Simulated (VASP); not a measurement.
# Pt (a cell with a defect) in VASP: single point with PBE

Aim: the single point of Pt (a cell with a defect) with PBE.

Program: VASP 6.6.1. These are calculated values, not measurements. Logs are shortened: lines on timing, memory, paths and dates and some standing lists are left out, and cuts for length are marked.

**1. The cell of the first run**

The cell holds a defect, 35 atoms: a = 8.421 Å, b = 8.421 Å, c = 11.228 Å, α = 60.00°, β = 60.00°, γ = 60.00°.

**2. Single point, PBE**

INCAR reads:

```
PREC = Accurate
ENCUT = 400
EDIFF = 1E-6
ISMEAR = 1
SIGMA = 0.1
LREAL = Auto
LASPH = T
NELM = 120
ALGO = Normal
ISIF = 2
LWAVE = F
LCHARG = T
GGA = PE
LELF = T
LVHAR = T
NBANDS = 198
GGA_COMPAT = F
```

KPOINTS reads:

```
Automatic mesh
0
Gamma
  2 2 2
```

POSCAR reads:

```
Pt
1.0
    0.0000000000      5.9543200400      5.9543200400
    5.9543200400      0.0000000000      5.9543200400
    7.9390933900      7.9390933900      0.0000000000
Pt
35
Direct
    0.0005028348     -0.0006270689      0.0000436646
   -0.0014760951     -0.0026207251      0.2584722036
   -0.3259852870      0.3258618803      0.5000443485
    0.0024914991      0.0013442414      0.7416207533
    0.0001297660      0.3304140408      0.0032638469
   -0.0007084231      0.3259193044      0.2564447396
    0.0001591071      0.3248700729      0.4990065264
    0.0013084686      0.3340294988      0.7472345630
    0.0008638574      0.6683392244     -0.0031621091
   -0.0003247233      0.6647267410      0.2528751680
    0.0008132531      0.6738583299      0.5011071578
    0.0016929827      0.6728006269      0.7436705494
    0.3315309205     -0.0009875905      0.0032527427
    0.3270547495     -0.0018163798      0.2564331957
    0.3260165112     -0.0009430757      0.4989900478
    0.3351474966      0.0001945676      0.7472182811
    0.3324087278      0.3312992125      0.0018388080
    0.3323074341      0.3312022417      0.2511897617
    0.3340807232      0.3329445198      0.4986437479
    0.3341527209      0.3330366086      0.7492443198
    0.3331209326      0.6667559966      0.0000422121
    0.3324732317      0.6666952623      0.2518137059
    0.3269948089      0.6728819831      0.5000451697
    0.3331765412      0.6674004850      0.7482760713
    0.6694577698     -0.0002574051     -0.0031743456
    0.6658425049     -0.0014362869      0.2528571326
    0.6749982116     -0.0002871562      0.5010836054
    0.6739549950      0.0005820277      0.7436458573
    0.6678681523      0.3320114871      0.0000436353
    0.6678072458      0.3313522802      0.2518006780
    0.6685171086      0.3320660060      0.7482959276
    0.6685821464      0.6674633862     -0.0017497490
    0.6668385180      0.6657191584      0.2508510721
    0.6669306848      0.6657898262      0.5014478657
    0.6686695177      0.6675605952      0.7489058275
```

Potentials or basis: VASP PAW PBE potentials, release 64 (Pt).

On the command line:

```sh
$ cat potpaw_PBE.64/Pt/POTCAR > POTCAR
$ mpirun -np 1 vasp_std > vasp.out
```

OUTCAR:

```text
PREC = Accurate
   ENCUT = 400
   EDIFF = 1E-6
   ISMEAR = 1
   LREAL = Auto
   LASPH = T
   NELM = 120
   ISIF = 2
   GGA = PE

 ion  position               nearest neighbor table
   1  0.001  0.999  0.000-  21 2.80  29 2.80  13 2.80   9 2.80   5 2.80  25 2.80   8 2.83  26 2.83
                            16 2.83  10 2.83   4 2.88   2 2.88
   2  0.999  0.997  0.258-  27 2.72  11 2.72   6 2.76  14 2.76  22 2.80  30 2.80  10 2.83  26 2.83
                            13 2.84   5 2.84   1 2.88
   3  0.674  0.326  0.500-   7 2.74  27 2.74   6 2.74  28 2.74  30 2.79  31 2.79  33 2.83  20 2.83
                            34 2.84  19 2.84  23 2.92
   4  0.002  0.001  0.742-   7 2.72  15 2.72  28 2.76  12 2.76  24 2.80  31 2.80  16 2.83   8 2.83
                             9 2.84  25 2.84   1 2.88
   5  0.000  0.330  0.003-  13 2.79  17 2.79  30 2.79   1 2.80  29 2.81   9 2.81  32 2.82   6 2.82
                            20 2.83   2 2.84   8 2.85  12 2.90
   6  0.999  0.326  0.256-   7 2.72   3 2.74   2 2.76  14 2.76  30 2.79  18 2.80   5 2.82  33 2.83
                            17 2.83  10 2.83   9 2.90
   7  0.000  0.325  0.499-   6 2.72   4 2.72   3 2.74  15 2.74  18 2.79  31 2.80  10 2.81   8 2.83
                            34 2.84  19 2.84  11 2.95
   8  0.001  0.334  0.747-  19 2.80  31 2.80  35 2.80  20 2.81  16 2.81  11 2.81  29 2.82   1 2.83
                             4 2.83   7 2.83  12 2.83   5 2.85
   9  0.001  0.668  0.997-  25 2.79  32 2.79  24 2.79   1 2.80  21 2.81   5 2.81  17 2.82  12 2.82
[... 39 lines left out ...]
  29  0.668  0.332  0.000-   1 2.80   5 2.81  25 2.81  32 2.82  17 2.82  21 2.82  35 2.82  18 2.82
                             8 2.82  26 2.82  31 2.82  30 2.82
  30  0.668  0.331  0.252-   3 2.79  19 2.79   5 2.79   6 2.79  27 2.80   2 2.80  26 2.80  33 2.81
                            29 2.82  22 2.82  18 2.83  32 2.84
  31  0.669  0.332  0.748-   3 2.79  34 2.79  25 2.79  28 2.79   7 2.80   4 2.80   8 2.80  20 2.81
                            29 2.82  24 2.82  35 2.83  17 2.84
  32  0.669  0.667  0.998-  25 2.79   9 2.79  35 2.80   5 2.82  13 2.82  29 2.82  21 2.82  33 2.82
                            12 2.83  28 2.83  30 2.84  22 2.84
  33  0.667  0.666  0.251-  22 2.81  30 2.81  26 2.81  10 2.81  34 2.81  32 2.82  23 2.83   3 2.83
                            14 2.83   6 2.83   9 2.83  25 2.83
  34  0.667  0.666  0.501-  31 2.79  24 2.79  35 2.79  10 2.80  26 2.80  33 2.81   7 2.84  15 2.84
                             3 2.84  23 2.84  11 2.84  27 2.84
  35  0.669  0.668  0.749-  11 2.79  27 2.79  34 2.79  12 2.80  28 2.80  32 2.80  16 2.80   8 2.80
                            21 2.82  29 2.82  31 2.83  24 2.83

  LATTYP: Found a base centered monoclinic cell.
 ALAT       =    14.5850458632
 B/A-ratio  =     0.5773502692
 C/A-ratio  =     0.7698003592
 COS(beta)  =    -0.5773502692

  Lattice vectors:

 A1 = (  -0.0000000000,  -5.9543200400,  -5.9543200400)
 A2 = (  -5.9543200400,   0.0000000000,  -5.9543200400)
 A3 = (   7.9390933900,   7.9390933900,   0.0000000000)

Analysis of symmetry for initial positions (statically):
=====================================================================
 Subroutine PRICEL returns:
 Original cell was already a primitive cell.

 Routine SETGRP: Setting up the symmetry group for a
 base centered monoclinic supercell.

 Subroutine GETGRP returns: Found  1 space group operations
 (whereof  1 operations were pure point group operations)
 out of a pool of  4 trial point group operations.

The static configuration has the point symmetry C_1 .

Analysis of symmetry for dynamics (positions and initial velocities):
=====================================================================
 Subroutine PRICEL returns:
 Original cell was already a primitive cell.

 Routine SETGRP: Setting up the symmetry group for a
 base centered monoclinic supercell.

 Subroutine GETGRP returns: Found  1 space group operations
 (whereof  1 operations were pure point group operations)
 out of a pool of  4 trial point group operations.

The dynamic configuration has the point symmetry C_1 .

 Subroutine INISYM returns: Found  1 space group operations
 (whereof  1 operations are pure point group operations),
 and found     1 'primitive' translations

----------------------------------------------------------------------------------------

                                     Primitive cell

  volume of cell :     562.9441

  direct lattice vectors                    reciprocal lattice vectors
     0.000000000  5.954320040  5.954320040    -0.083972645  0.083972645  0.083972645
     5.954320040  0.000000000  5.954320040     0.083972645 -0.083972645  0.083972645
     7.939093390  7.939093390  0.000000000     0.062979483  0.062979483 -0.062979483

  length of vectors
[... 89 lines left out ...]
     0.041986322 -0.041986322  0.041986322     0.000000000  0.500000000  0.000000000
     0.031489742  0.031489742 -0.031489742     0.000000000  0.000000000  0.500000000

  Length of vectors
     0.072722443  0.072722443  0.054541833

  Shift w.r.t. Gamma in fractional coordinates (k-lattice)
     0.000000000  0.000000000  0.000000000

 Subroutine IBZKPT returns following result:
 ===========================================

 Found      8 irreducible k-points:

 Following reciprocal coordinates:
            Coordinates               Weight
  0.000000  0.000000  0.000000      1.000000
  0.500000  0.000000  0.000000      1.000000
  0.000000  0.500000  0.000000      1.000000
  0.500000  0.500000  0.000000      1.000000
  0.000000  0.000000  0.500000      1.000000
  0.500000  0.000000  0.500000      1.000000
  0.000000  0.500000  0.500000      1.000000
  0.500000  0.500000  0.500000      1.000000
   k-points           NKPTS =      8   k-points in BZ     NKDIM =      8   number of bands    NBANDS=    198
   number of dos      NEDOS =    301   number of ions     NIONS =     35
   total plane-waves  NPLWV = 250880
   dimension x,y,z NGX =    56 NGY =   56 NGZ =   80
   dimension x,y,z NGXF=   112 NGYF=  112 NGZF=  160
   ions per type =              35
   NGX,Y,Z   is equivalent  to a cutoff of  11.06, 11.06, 11.85 a.u.
   NGXF,Y,Z  is equivalent  to a cutoff of  22.11, 22.11, 23.69 a.u.
 SYSTEM =  unknown system
   PREC   = accura    normal or accurate (medium, high low for compatibility)
   ISTART =      0    job   : 0-new  1-cont  2-samecut
   ICHARG =      2    charge: 1-file 2-atom 10-const
   ISPIN  =      1    spin polarized calculation?
   LNONCOLLINEAR =      F non collinear calculations
   LSORBIT =      F    spin-orbit coupling
   LASPH  =      T    aspherical Exc in radial PAW
   ENCUT  =  400.0 eV  29.40 Ry    5.42 a.u.  13.73 13.73 18.31*2*pi/ulx,y,z
   NELM   =    120;   NELMIN=  2; NELMDL= -5     # of ELM steps
   EDIFF  = 0.1E-05   stopping-criterion for ELM
   LREAL  =      T    real-space projection
   EDIFFG = 0.1E-04   stopping-criterion for IOM
   NSW    =      0    number of steps for IOM
   IBRION =     -1    ionic relax: 0-MD 1-quasi-New 2-CG
   NFREE  =      0    steps in history (QN), initial steepest desc. (CG)
   ISIF   =      2    stress and relaxation
   ISYM   =      2    0-nonsym 1-usesym 2-fastsym
   POTIM  = 0.5000    time-step for ionic-motion
   TEBEG  =    0.0;   TEEND  =   0.0 temperature during run
   PSTRESS=    0.0 pullay stress
   NELECT =     350.0000    total number of electrons
   NUPDOWN=      -1.0000    fix difference up-down
   EMIN   =  10.00;   EMAX   =-10.00  energy-range for DOS
   EFERMI =   0.00;   METHOD = LEGACY
   ISMEAR =     1;   SIGMA  =   0.10  broadening in eV -4-tet -1-fermi 0-gaus
   EFERMI_NEDOS =   21; number of points for ismear=-14 and -15
   IALGO  =     38    algorithm
   IMIX   =      4    mixing-type and parameters
     AMIX     =   0.40;   BMIX     =  1.00
     AMIX_MAG =   1.60;   BMIX_MAG =  1.00
  volume/ion in A,a.u.               =      16.08       108.54
  Fermi-wavevector in a.u.,A,eV,Ry     =   1.397255  2.640430 26.562958  1.952322
  Thomas-Fermi vector in A             =   2.520529
   LORBIT       =      0    0 simple, 1 ext, 2 COOP (PROOUT), +10 PAW based schemes
   GGA     = PE    functional components
   LHFCALC =     F    Hartree Fock is set to
   AEXX    =    0.0000 exact exchange contribution
   IVDW    =     0    specifies the selected vdW correction
   LEPSILON=     F    determine dielectric tensor
   LRPA    =     F    only Hartree local field effects (RPA)
 non-spin polarized calculation
 Methfessel and Paxton  Order N= 1 SIGMA  =   0.10
  energy-cutoff  :      400.00
  volume of cell :      562.94
 maximum number of plane-waves:     10248
 NGX is ok and might be reduce to    56

 number of electron     350.0000003 magnetization

 Free energy of the ion-electron system (eV)
  ---------------------------------------------------
  ext. energy  EPLUGINS =         0.00000000
  ---------------------------------------------------
  free energy    TOTEN  =      -214.52115825 eV

  energy without entropy =     -214.51839654  energy(sigma->0) =     -214.52023768

 E-fermi :  10.0504     XC(G=0): -13.0781

 val. band max:       10.0463382161   @ k =   0.0000   0.5000   0.5000
 cond. band min:      10.0579665000   @ k =   0.5000   0.5000   0.5000
 fundamental gap:      0.0116282838
 Fermi energy:        10.0504074551

 k-point     1 :       0.0000    0.0000    0.0000
  band No.  band energies     occupation
      1       0.4644      2.00000
      2       2.3299      2.00000
      3       2.5051      2.00000
      4       2.9864      2.00000
      5       2.9869      2.00000
      6       3.0719      2.00000
[... 1509 lines left out ...]
    186      11.5149     -0.00000
    187      11.6055     -0.00000
 [bands above 187 left out]

------------------------ aborting loop because EDIFF is reached ----------------------------------------

  FORCE on cell =-STRESS in cart. coord.  units (eV):
  Direction    XX          YY          ZZ          XY          YZ          ZX
  --------------------------------------------------------------------------------------
  -------------------------------------------------------------------------------------
  Total      -16.1555851    -16.1564479    -20.0751721      3.2485611     -3.5439966     -3.5456174
  in kB      -45.9798998    -45.9823552    -57.1353122      9.2456271    -10.0864565    -10.0910694
  external PRESSURE =     -49.6991891 kB  Pullay stress =       0.0000000 kB

 VOLUME and BASIS-vectors are now :
 -----------------------------------------------------------------------------
  energy-cutoff  :      400.00
  volume of cell :      562.94
      direct lattice vectors                 reciprocal lattice vectors
     0.000000000  5.954320040  5.954320040    -0.083972645  0.083972645  0.083972645
     5.954320040  0.000000000  5.954320040     0.083972645 -0.083972645  0.083972645
     7.939093390  7.939093390  0.000000000     0.062979483  0.062979483 -0.062979483

 POSITION                                       TOTAL-FORCE (eV/Angst)
 -----------------------------------------------------------------------------------
      5.95093      0.00334      5.95358         0.000256     -0.000235      0.000163
      7.99075      7.99757     11.88425        -0.001951     -0.004286      0.002184
      5.91018      7.98320      5.95359         0.001504     -0.000801     -0.000530
      5.89580      5.90263      0.02284         0.004509      0.001374     -0.001004
      1.99330      0.02668      1.96816        -0.002440     -0.002381      0.003280
      3.97657      7.98604      7.89073         0.002040      0.000611      0.001311
[... 27 lines left out ...]
      7.94537      7.95216      7.93544         0.001761      0.000021     -0.001895
      9.92050      9.92711      7.95634         0.001010     -0.000714     -0.001165
 -----------------------------------------------------------------------------------
    total drift:                                0.001603     -0.001369     -0.003891

  FREE ENERGIE OF THE ION-ELECTRON SYSTEM (eV)
  ---------------------------------------------------
  free  energy   TOTEN  =      -214.5211582488 eV

  energy  without entropy=     -214.5183965389  energy(sigma->0) =     -214.52023768
```

Run time: 84 min. Hardware: 1 thread of Intel Xeon 8259CL, shared host; peak memory 0.79 GiB.

What came out:

```yaml
Free_energy: -214.5212 eV
Pressure: -5.0 GPa
Largest_force: 0.006 eV/Å
Band_gap_on_the_k_mesh: zero (bands 175 and 176 overlap by 0.56 eV)
```

Forces on the atoms (eV/Å):
```
Pt   0.000  0.000  0.000
Pt  -0.002 -0.004  0.002
Pt   0.002 -0.001 -0.001
Pt   0.005  0.001 -0.001
Pt  -0.002 -0.002  0.003
Pt   0.002  0.001  0.001
Pt   0.002  0.003  0.005
Pt  -0.001 -0.001  0.000
Pt   0.002  0.005 -0.004
Pt  -0.001  0.002  0.000
Pt  -0.002 -0.001 -0.003
Pt  -0.003 -0.001  0.002
Pt  -0.005 -0.001  0.004
Pt   0.000  0.003 -0.002
Pt   0.002  0.002  0.003
Pt  -0.002  0.001  0.001
Pt   0.000 -0.001 -0.001
Pt   0.000 -0.001  0.001
Pt   0.000 -0.001  0.002
Pt   0.002  0.002 -0.001
Pt   0.001  0.000 -0.001
Pt   0.000 -0.002  0.000
Pt  -0.001  0.001 -0.001
Pt   0.003  0.000  0.001
Pt   0.003  0.003 -0.004
Pt   0.002 -0.001  0.001
Pt  -0.002 -0.002 -0.004
Pt  -0.001 -0.003 -0.001
Pt  -0.002  0.002 -0.001
Pt  -0.001  0.001  0.001
Pt  -0.002  0.001  0.000
Pt   0.001 -0.001  0.001
Pt  -0.002 -0.003  0.001
Pt   0.002  0.000 -0.002
Pt   0.001 -0.001 -0.001
```

Levels at points of the mesh, in eV from the Fermi level:
| k point | band 170 | band 171 | band 172 | band 173 | band 174 | band 175 | band 176 | band 177 | band 178 | band 179 |
| --- | --- | --- | --- | --- | --- | --- | --- | --- | --- | --- |
| (0.00, 0.00, 0.00) | -0.57 | -0.54 | -0.51 | -0.48 | -0.45 | -0.40 | -0.34 | -0.31 | -0.31 | -0.27 |
| (0.50, 0.00, 0.00) | 0.01 | 0.04 | 0.07 | 0.11 | 0.12 | 0.15 | 0.16 | 0.19 | 0.23 | 0.24 |
| (0.00, 0.50, 0.00) | 0.01 | 0.04 | 0.07 | 0.11 | 0.12 | 0.15 | 0.16 | 0.19 | 0.23 | 0.24 |
| (0.50, 0.50, 0.00) | 0.11 | 0.13 | 0.14 | 0.15 | 0.17 | 0.22 | 0.23 | 0.24 | 0.31 | 0.33 |
| (0.00, 0.00, 0.50) | -0.45 | -0.41 | -0.41 | -0.38 | -0.36 | -0.33 | -0.32 | -0.29 | -0.29 | -0.28 |
| (0.50, 0.00, 0.50) | -0.17 | -0.11 | -0.10 | -0.09 | 0.00 | 0.03 | 0.04 | 0.06 | 0.08 | 0.14 |
| (0.00, 0.50, 0.50) | -0.17 | -0.11 | -0.10 | -0.09 | 0.00 | 0.03 | 0.04 | 0.06 | 0.08 | 0.14 |
| (0.50, 0.50, 0.50) | -0.38 | -0.25 | -0.16 | -0.13 | -0.09 | -0.02 | 0.01 | 0.04 | 0.08 | 0.16 |

Caveat: the k points lie up to 0.46 Å⁻¹ apart, too coarse for converged energies and pressures of a metal; spin-orbit coupling is left out, which moves the levels of the heavy elements.
